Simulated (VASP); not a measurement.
# In (I4/mmm) in VASP: further runs

In is run at these levels: LDA; tasks: relaxation of cell and atoms, single point.

Everything below comes from runs of VASP 6.6.1. Logs are shortened: lines on timing, memory, paths and dates and some standing lists are left out, and cuts for length are marked.

## (1) The cell of the first run

The structure is tetragonal, space group I4/mmm (No. 139). The conventional cell has a = 3.251 Å, b = 3.251 Å, c = 4.947 Å, α = 90.00°, β = 90.00°, γ = 90.00°. In (site symmetry 4/mmm) has 12 In at 3.25 to 3.38 Å within 4.3 Å.

## (2) Relaxation of cell and atoms, LDA

INCAR reads:

```
PREC = Accurate
ENCUT = 500
EDIFF = 1E-7
ISMEAR = -1
SIGMA = 0.1
LREAL = F
LASPH = T
NELM = 120
ALGO = Normal
ISIF = 3
LWAVE = F
LCHARG = F
IBRION = 2
NSW = 60
EDIFFG = -0.03
GGA_COMPAT = F
NELMIN = 4
```

KPOINTS reads:

```
regular mesh
0
Gamma
  10 10 10
```

POSCAR reads:

```
In
1.0
   -1.6254700000      1.6254700000      2.4737000000
    1.6254700000     -1.6254700000      2.4737000000
    1.6254700000      1.6254700000     -2.4737000000
In
1
Direct
    0.0000000000      0.0000000000      0.0000000000
```

Potentials or basis: VASP PAW LDA potentials, release 64 (In_d).

The run is started by

```sh
$ cat potpaw_LDA.64/In_d/POTCAR > POTCAR
$ mpirun -np 1 vasp_std > vasp.out
```

OUTCAR:

```text
PREC = Accurate
   ENCUT = 500
   EDIFF = 1E-7
   ISMEAR = -1
   LREAL = F
   LASPH = T
   NELM = 120
   ISIF = 3
   IBRION = 2
   NSW = 60
   EDIFFG = -0.03
   NELMIN = 4

 ion  position               nearest neighbor table
   1  0.000  0.000  0.000-

  LATTYP: Found a body centered tetragonal cell.
 ALAT       =     3.2509400000
 C/A-ratio  =     1.5218367611

  Lattice vectors:

 A1 = (  -1.6254700000,   1.6254700000,   2.4737000000)
 A2 = (   1.6254700000,  -1.6254700000,   2.4737000000)
 A3 = (   1.6254700000,   1.6254700000,  -2.4737000000)

Analysis of symmetry for initial positions (statically):
=====================================================================
 Subroutine PRICEL returns:
 Original cell was already a primitive cell.

 Routine SETGRP: Setting up the symmetry group for a
 body centered tetragonal supercell.

 Subroutine GETGRP returns: Found 16 space group operations
 (whereof 16 operations were pure point group operations)
 out of a pool of 16 trial point group operations.

The static configuration has the point symmetry D_4h.

Analysis of symmetry for dynamics (positions and initial velocities):
=====================================================================
 Subroutine PRICEL returns:
 Original cell was already a primitive cell.

 Routine SETGRP: Setting up the symmetry group for a
 body centered tetragonal supercell.

 Subroutine GETGRP returns: Found 16 space group operations
 (whereof 16 operations were pure point group operations)
 out of a pool of 16 trial point group operations.

The dynamic configuration has the point symmetry D_4h.

 Subroutine INISYM returns: Found 16 space group operations
 (whereof 16 operations are pure point group operations),
 and found     1 'primitive' translations

----------------------------------------------------------------------------------------

                                     Primitive cell

  volume of cell :      26.1436

  direct lattice vectors                    reciprocal lattice vectors
    -1.625470000  1.625470000  2.473700000     0.000000000  0.307603339  0.202126369
     1.625470000 -1.625470000  2.473700000     0.307603339  0.000000000  0.202126369
     1.625470000  1.625470000 -2.473700000     0.307603339  0.307603339  0.000000000

  length of vectors
     3.376906444  3.376906444  3.376906444     0.368069129  0.368069129  0.435016814

  position of ions in fractional coordinates (direct lattice)
     0.000000000  0.000000000  0.000000000

  ion indices of the primitive-cell ions
   primitive index   ion index
                 1           1

----------------------------------------------------------------------------------------

 KPOINTS: regular mesh

Automatic generation of k-mesh.
 Grid dimensions read from file:
 generate k-points for:   10   10   10

 Generating k-lattice:

  Cartesian coordinates                     Fractional coordinates (reciprocal lattice)
     0.000000000  0.030760334  0.020212637     0.100000000  0.000000000  0.000000000
     0.030760334  0.000000000  0.020212637     0.000000000  0.100000000  0.000000000
     0.030760334  0.030760334  0.000000000     0.000000000  0.000000000  0.100000000

  Length of vectors
     0.036806913  0.036806913  0.043501681

  Shift w.r.t. Gamma in fractional coordinates (k-lattice)
     0.000000000  0.000000000  0.000000000

 Subroutine IBZKPT returns following result:
 ===========================================

 Found    102 irreducible k-points:

 Following reciprocal coordinates:
            Coordinates               Weight
  0.000000  0.000000  0.000000      1.000000
  0.100000  0.000000 -0.000000      8.000000
  0.200000  0.000000 -0.000000      8.000000
  0.300000  0.000000  0.000000      8.000000
  0.400000  0.000000  0.000000      8.000000
  0.500000  0.000000 -0.000000      4.000000
[... 16 lines left out ...]
  0.300000  0.300000 -0.000000      8.000000
  0.400000  0.300000  0.000000     16.000000
 [... further k-points ...]
   k-points           NKPTS =    102   k-points in BZ     NKDIM =    102   number of bands    NBANDS=     10
   number of dos      NEDOS =    301   number of ions     NIONS =      1
   total plane-waves  NPLWV =  21952
   dimension x,y,z NGX =    28 NGY =   28 NGZ =   28
   dimension x,y,z NGXF=    56 NGYF=   56 NGZF=   56
   ions per type =               1
   NGX,Y,Z   is equivalent  to a cutoff of  13.78, 13.78, 13.78 a.u.
   NGXF,Y,Z  is equivalent  to a cutoff of  27.57, 27.57, 27.57 a.u.
 SYSTEM =  unknown system
   PREC   = accura    normal or accurate (medium, high low for compatibility)
   ISTART =      0    job   : 0-new  1-cont  2-samecut
   ICHARG =      2    charge: 1-file 2-atom 10-const
   ISPIN  =      1    spin polarized calculation?
   LNONCOLLINEAR =      F non collinear calculations
   LSORBIT =      F    spin-orbit coupling
   LASPH  =      T    aspherical Exc in radial PAW
   ENCUT  =  500.0 eV  36.75 Ry    6.06 a.u.   6.16  6.16  6.16*2*pi/ulx,y,z
   NELM   =    120;   NELMIN=  4; NELMDL= -5     # of ELM steps
   EDIFF  = 0.1E-06   stopping-criterion for ELM
   LREAL  =      F    real-space projection
   EDIFFG = -.3E-01   stopping-criterion for IOM
   NSW    =     60    number of steps for IOM
   IBRION =      2    ionic relax: 0-MD 1-quasi-New 2-CG
   NFREE  =      1    steps in history (QN), initial steepest desc. (CG)
   ISIF   =      3    stress and relaxation
   ISYM   =      2    0-nonsym 1-usesym 2-fastsym
   POTIM  = 0.5000    time-step for ionic-motion
   TEBEG  =    0.0;   TEEND  =   0.0 temperature during run
   PSTRESS=    0.0 pullay stress
   NELECT =      13.0000    total number of electrons
   NUPDOWN=      -1.0000    fix difference up-down
   EMIN   =  10.00;   EMAX   =-10.00  energy-range for DOS
   EFERMI =   0.00;   METHOD = LEGACY
   ISMEAR =    -1;   SIGMA  =   0.10  broadening in eV -4-tet -1-fermi 0-gaus
   EFERMI_NEDOS =   21; number of points for ismear=-14 and -15
   IALGO  =     38    algorithm
   IMIX   =      4    mixing-type and parameters
     AMIX     =   0.40;   BMIX     =  1.00
     AMIX_MAG =   1.60;   BMIX_MAG =  1.00
  volume/ion in A,a.u.               =      26.14       176.43
  Fermi-wavevector in a.u.,A,eV,Ry     =   1.296983  2.450943 22.887245  1.682165
  Thomas-Fermi vector in A             =   2.428405
   LORBIT       =      0    0 simple, 1 ext, 2 COOP (PROOUT), +10 PAW based schemes
   GGA     = CA    functional components
   LHFCALC =     F    Hartree Fock is set to
   AEXX    =    0.0000 exact exchange contribution
   IVDW    =     0    specifies the selected vdW correction
   LEPSILON=     F    determine dielectric tensor
   LRPA    =     F    only Hartree local field effects (RPA)
 conjugate gradient relaxation of ions
 non-spin polarized calculation
  energy-cutoff  :      500.00
  volume of cell :       26.14
 maximum number of plane-waves:       680
 NGX is ok and might be reduce to    28

--------------------------------------- Ionic step        1  -------------------------------------------

 number of electron      13.0000006 magnetization

 Free energy of the ion-electron system (eV)
  ---------------------------------------------------
  ext. energy  EPLUGINS =         0.00000000
  ---------------------------------------------------
  free energy    TOTEN  =        -3.21690495 eV

  energy without entropy =       -3.20316708  energy(sigma->0) =       -3.21003602

------------------------ aborting loop because EDIFF is reached ----------------------------------------

  FORCE on cell =-STRESS in cart. coord.  units (eV):
  Direction    XX          YY          ZZ          XY          YZ          ZX
  --------------------------------------------------------------------------------------
  -------------------------------------------------------------------------------------
  Total       -0.3118242     -0.3118242     -0.6335514      0.0000000     -0.0000000      0.0000000
  in kB      -19.1097718    -19.1097718    -38.8264336      0.0000000     -0.0000000      0.0000000
  external PRESSURE =     -25.6819924 kB  Pullay stress =       0.0000000 kB
[... 230 lines left out ...]
  energy  without entropy=       -3.2302901326  energy(sigma->0) =       -3.23464790

--------------------------------------- Ionic step        8  -------------------------------------------

 number of electron      12.9999999 magnetization

 Free energy of the ion-electron system (eV)
  ---------------------------------------------------
  ext. energy  EPLUGINS =         0.00000000
  ---------------------------------------------------
  free energy    TOTEN  =        -3.23902937 eV

  energy without entropy =       -3.23025090  energy(sigma->0) =       -3.23464014

 E-fermi :   7.8606     XC(G=0): -10.8005

 val. band max:        7.7811859991   @ k =  -0.4000   0.4000   0.3000
 cond. band min:       8.0340152200   @ k =  -0.3000   0.5000   0.3000
 fundamental gap:      0.2528292209
 Fermi energy:         7.8606259889

 k-point     1 :       0.0000    0.0000    0.0000
  band No.  band energies     occupation
      1      -6.7309      2.00000
      2      -6.7309      2.00000
      3      -6.7295      2.00000
      4      -6.5267      2.00000
      5      -6.5257      2.00000
      6      -2.0832      2.00000
      7      18.8585      0.00000
      8      18.8605      0.00000
      9      18.8605      0.00000
     10      19.6226      0.00000
[... 287 lines left out ...]
 k-point    24 :       0.4000    0.3000    0.0000
  band No.  band energies     occupation
      1      -6.8491      2.00000
      2      -6.6675      2.00000
      3      -6.5067      2.00000
      4      -6.4969      2.00000
      5      -6.3654      2.00000
      6       5.0453      2.00000
      7       6.2827      2.00000
      8       8.9419      0.00004
      9      13.6775      0.00000
     10      16.6030      0.00000

 [... further k-points ...]

------------------------ aborting loop because EDIFF is reached ----------------------------------------

  FORCE on cell =-STRESS in cart. coord.  units (eV):
  Direction    XX          YY          ZZ          XY          YZ          ZX
  --------------------------------------------------------------------------------------
  -------------------------------------------------------------------------------------
  Total       -0.0254755     -0.0254755     -0.0213010      0.0000000      0.0000000      0.0000000
  in kB       -1.6514821     -1.6514821     -1.3808652      0.0000000      0.0000000      0.0000000
  external PRESSURE =      -1.5612765 kB  Pullay stress =       0.0000000 kB
[... 16 lines left out ...]
  FREE ENERGIE OF THE ION-ELECTRON SYSTEM (eV)
  ---------------------------------------------------
  free  energy   TOTEN  =        -3.2390293723 eV

  energy  without entropy=       -3.2302508985  energy(sigma->0) =       -3.23464014

 reached required accuracy - stopping structural energy minimisation
```

Run time: 75 s. Hardware: 1 thread of Intel Xeon 8481C, shared host; peak memory 0.17 GiB.

What came out:

| Item | Value |
| --- | --- |
| Free energy | -3.2390 eV |
| Relaxed volume | 24.71 Å³/atom |
| Relaxed cell | a = 3.269 Å, b = 3.269 Å, c = 3.269 Å, α = 119.98°, β = 119.98°, γ = 90.04° |
| Space group after relaxing (to 0.1 Å) | Fm-3m (No. 225) |
| Energy gained by relaxing | 22.1 meV/atom |
| Ionic steps | 8 |
| Pressure after relaxing | -0.2 GPa |
| Band gap on the k mesh | zero (an odd number of electrons rules out a gap without spin polarisation) |

The path:
```
step  energy change (eV)  largest force (eV/Å)  pressure (GPa)  volume (Å³)
   1              0.0000                0.0000           -2.57        26.14
   2             -0.0162                0.0000            0.12        24.59
   3             -0.0163                0.0000            0.28        24.50
   4             -0.0190                0.0000            0.24        24.52
   5             -0.0221                0.0000            0.21        24.55
   6             -0.0221                0.0000            0.19        24.55
   7             -0.0221                0.0000            0.20        24.55
   8             -0.0221                0.0000           -0.16        24.71
```

Final structure:
```cif
data_structure
_symmetry_space_group_name_H-M 'P 1'
_symmetry_Int_Tables_number 1
_cell_length_a 3.2692
_cell_length_b 3.2692
_cell_length_c 3.2692
_cell_angle_alpha 119.975
_cell_angle_beta 119.975
_cell_angle_gamma 90.043
_cell_volume 24.71
loop_
_atom_site_label
_atom_site_type_symbol
_atom_site_fract_x
_atom_site_fract_y
_atom_site_fract_z
_atom_site_occupancy
In1 In 0.00000 0.00000 0.00000 1
```

Caveat: spin-orbit coupling is left out, which moves the levels of the heavy elements. Zero-point motion and thermal expansion aren't in these numbers.

## (3) Single point, LDA

This run uses another cell than the first one, of 24.61 Å³/atom.

INCAR reads:

```
  PREC = Accurate
  ENCUT = 500
  EDIFF = 1E-6
  ISMEAR = -1
  SIGMA = 0.1
  LREAL = F
  LASPH = T
  NELM = 120
  ALGO = Normal
  ISIF = 2
  LWAVE = F
  LCHARG = T
  GGA = CA
  LELF = T
  LVHAR = T
  NBANDS = 12
  GGA_COMPAT = F
```

KPOINTS reads:

```
Automatic mesh
0
Gamma
  10 10 10
```

POSCAR reads:

```
In
1.0
   -1.6319890568      1.6319890568      2.3102395062
    1.6319890568     -1.6319890568      2.3102395062
    1.6319890568      1.6319890568     -2.3102395062
In
1
Direct
    0.0000000000      0.0000000000      0.0000000000
```

Potentials or basis: VASP PAW LDA potentials, release 64 (In_d).

The run is started by

```sh
$ cat potpaw_LDA.64/In_d/POTCAR > POTCAR
$ mpirun -np 1 vasp_std > vasp.out
```

Wall time 10 s (1 thread of Intel Xeon (Emerald Rapids), shared host); peak memory 0.14 GiB.

Results (log left out):

* Free energy: -3.2384 eV
* Pressure: 0.1 GPa
* Band gap on the k mesh: zero (an odd number of electrons rules out a gap without spin polarisation)

Levels at points of the mesh, in eV from the Fermi level:
```csv
k point,band 2,band 3,band 4,band 5,band 6,band 7,band 8,band 9,band 10,band 11
"(0.00, 0.00, 0.00)",-14.60,-14.60,-14.39,-14.39,-9.98,11.04,11.04,11.04,11.77,14.59
"(0.50, 0.00, 0.00)",-14.59,-14.59,-14.21,-14.21,-4.38,-3.61,8.75,8.77,11.08,13.09
"(0.50, 0.50, 0.00)",-14.76,-14.22,-14.16,-14.16,-2.38,-2.01,4.13,4.14,7.81,7.97
"(0.50, 0.50, 0.50)",-14.76,-14.22,-14.16,-14.16,-2.39,-2.02,4.15,4.15,7.83,7.98
```

Caveat: spin-orbit coupling is left out, which moves the levels of the heavy elements.

The gap in the log of VASP goes by the Fermi energy; the results here count the filled bands.